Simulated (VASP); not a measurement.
# BaTe: single point with PBE

Crystal: BaTe.

```
Ba Te
1.0
     4.24482    0.00000    0.00000
     0.00000    4.24482    0.00000
     0.00000    0.00000    4.24482
Ba Te
1 1
Direct
  0.00000 0.00000 0.00000
  0.50000 0.50000 0.50000
```

```
Program                : VASP 6.6.1
Task                   : single point
Functional             : PBE
Potentials or basis    : VASP PAW PBE potentials, release 64 (Ba_sv, Te)
Cutoff                 : 520 eV
k mesh                 : 4 × 4 × 4
Occupations            : gaussian, width 0.01 eV
Spin                   : no spin polarisation
Dipole correction      : no
Further INCAR settings : ALGO = Normal; EDIFF = 1e-06; NBANDS = 15
```

```json
{"Pressure": "0.6 GPa", "Band gap on the k mesh": "0.74 eV (least direct gap 0.95 eV)"}
```

Levels at points of the mesh, in eV from the valence-band top:
```tsv
k point	band 5	band 6	band 7	band 8	band 9	band 10	band 11	band 12
(0.00, 0.00, 0.00)	-10.41	-0.38	-0.38	-0.38	0.74	0.74	2.42	4.53
(0.50, 0.00, 0.00)	-9.63	-3.43	-0.89	-0.89	1.54	4.82	4.93	4.94
(0.50, 0.50, 0.00)	-9.84	-2.07	-2.07	0.00	0.95	2.51	2.88	2.88
(0.50, 0.50, 0.50)	-9.45	-2.95	-2.95	-2.95	4.76	4.76	4.76	6.32
```

Wall time 11 s on 1 thread of Intel(R) Xeon(R) Platinum 8259CL CPU @ 2.50GHz (Skylake/Cascade Lake), with other jobs on the host, peak memory 0.18 GiB.

Caveat: the structure was generated, so it needn't be the stable form of BaTe; semilocal functionals underestimate gaps, and a narrow one can read as zero; spin-orbit coupling is left out, which moves the levels of the heavy elements. A k mesh can miss the band edges.
